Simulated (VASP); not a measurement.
Here is a VASP 6.6.1 calculation.

File INCAR:

```
ALGO     = Normal         # electronic algorithm
EDIFF    = 1E-6           # SCF threshold, eV
ENCUT    = 520            # plane-wave cutoff, eV
GGA      = PS             # functional
ISIF     = 2              # what is computed and relaxed
ISMEAR   = 0              # smearing method
ISPIN    = 2              # spin polarisation
LASPH    = T              # aspherical terms in the spheres
LCHARG   = T              # write CHGCAR
LELF     = T              # ELF
LMAXMIX  = 6              # l up to which the mixer works
LORBIT   = 11             # projections on sites
LREAL    = F              # projectors in reciprocal space
LVHAR    = T            
LWAVE    = F              # write WAVECAR
MAGMOM   = 7 1.5 1.5 1.5  # initial moments
NBANDS   = 34             # bands
NELM     = 150            # most SCF steps
PREC     = Accurate       # precision mode
SIGMA    = 0.05           # smearing width, eV
```

File KPOINTS:

```
k-points
0
Gamma
  8 8 8
```

The input POSCAR:

```
GdCo3
1.0
    3.9731535535      0.0000000000      0.0000000000
    0.0000000000      3.9731535535      0.0000000000
    0.0000000000      0.0000000000      3.9731535535
Gd Co
1 3
Direct
    0.0000000000      0.0000000000      0.0000000000
    0.0000000000      0.5000000000      0.5000000000
    0.5000000000      0.5000000000      0.0000000000
    0.5000000000      0.0000000000      0.5000000000
```

Potentials or basis: VASP PAW PBE potentials, release 64 (Gd, Co).

Launch:

```bash
$ cat potpaw_PBE.64/Gd/POTCAR potpaw_PBE.64/Co/POTCAR > POTCAR
$ mpirun -np 1 vasp_std > vasp.out
```

Q: Predict the net moment.

A: 10.51 μB per cell.

Q: What does it give for the pressure?

A: -13.6 GPa.

Caveat: the cell stands under tension; the PAW data sets were made with another functional, which shifts forces and pressure a little. The state reached can hang on the start; a lower one may exist.

Cost: the PBEsol single point behind this (4 atoms in its input) needed 10 min of wall time on one MPI rank of Intel Xeon Platinum 8259CL (Skylake/Cascade Lake). The host was shared, so the time is rough.
